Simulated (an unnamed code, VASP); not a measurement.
## Two plane-wave programs on CsSi2

INCAR

```
SYSTEM = CsSi2
PREC = Accurate
ENCUT = 600
EDIFF = 1E-7
ISMEAR = 0
SIGMA = 0.1
LREAL = .False.
LASPH = .True.
NELM = 60
ALGO = Normal
ISIF = 3
LWAVE = .False.
LCHARG = .False.
GGA = PE
IBRION = 2
NSW = 90
EDIFFG = -0.04
```

KPOINTS

```
regular mesh
0
Gamma
  6 6 4
  0 0 0
```

File POSCAR:

```
CsSi2
1.0
    4.5783392000      0.0000000000      0.0000000000
   -2.2891696000      3.9649580500      0.0000000000
    0.0000000000      0.0000000000      4.9301063300
Cs Si
1 2
Direct
    0.3333333300      0.6666666700      0.0000000000
    0.0000000000      0.0000000000      0.2839384900
    0.0000000000      0.0000000000      0.7160615100
```

Input for the unnamed code:

```yaml
crystal:
  lattice:
    - [4.5783392, 0.0, 0.0]
    - [-2.2891696, 3.96495805, 0.0]
    - [0.0, 0.0, 4.93010633]
  atoms:
    - { symbol: Cs, position: [0.33333333, 0.66666667, 0.0] }
    - { symbol: Si, position: [0.0, 0.0, 0.28393849] }
    - { symbol: Si, position: [0.0, 0.0, 0.71606151] }
basis:
  ecutwfc: 420
kpoints:
  mp_grid: { grid: [6, 6, 4] }
hamiltonian:
  xc: pbe
scf:
  occupations: { method: gaussian, width: 0.1 }
  lower_state_search: "off"
output:
  forces: true
  stress: true
  eigenvalues: true
relax:
  adjacent_minimum: "off"
  f_tol: 0.04
  max_steps: 70
  cell: { stress_tol: 0.4 }
```

Alike in both runs: task relaxation of cell and atoms; functional PBE; k mesh 6 × 6 × 4; occupations gaussian, width 0.1 eV; no spin polarisation.

```csv
,VASP,unnamed code
version,VASP 6.6.1,unnamed code
potentials or method,"VASP PAW PBE potentials, release 64 (Cs_sv, Si), cutoff 600 eV","scalar-relativistic, plane waves, PAW"
valence electrons in the cell,17,17
```

|  | VASP | unnamed code | unnamed code less VASP |
| --- | --- | --- | --- |
| gap on the k mesh at the Fermi level, each at its own relaxed structure (eV) | none | none | - |
| relaxed volume (Å³/atom) | 50.39 | 50.66 | +0.264 |
| relaxed cell length with the largest relative difference (Å) | 6.267 | 6.282 | +0.0152 |

A gap of «none» marks a metal or a gap that the smearing closes.

Spin-orbit coupling is off throughout. Noted on VASP's run: the volume moved by over 15 %.

Time and hardware:

- unnamed code: 48 s of wall time on 1 thread of an Arm Neoverse V2, started by `dft run input.yaml --threads 1 --pin off --max-ram 2048MiB --backend cpu --events-out ev --progress --plain --runs-dir out`.

Each time is that of a single run on a host shared with other jobs, which can slow it. The unnamed code's time covers its whole relaxation, of 15 steps. The unnamed code was a development build.
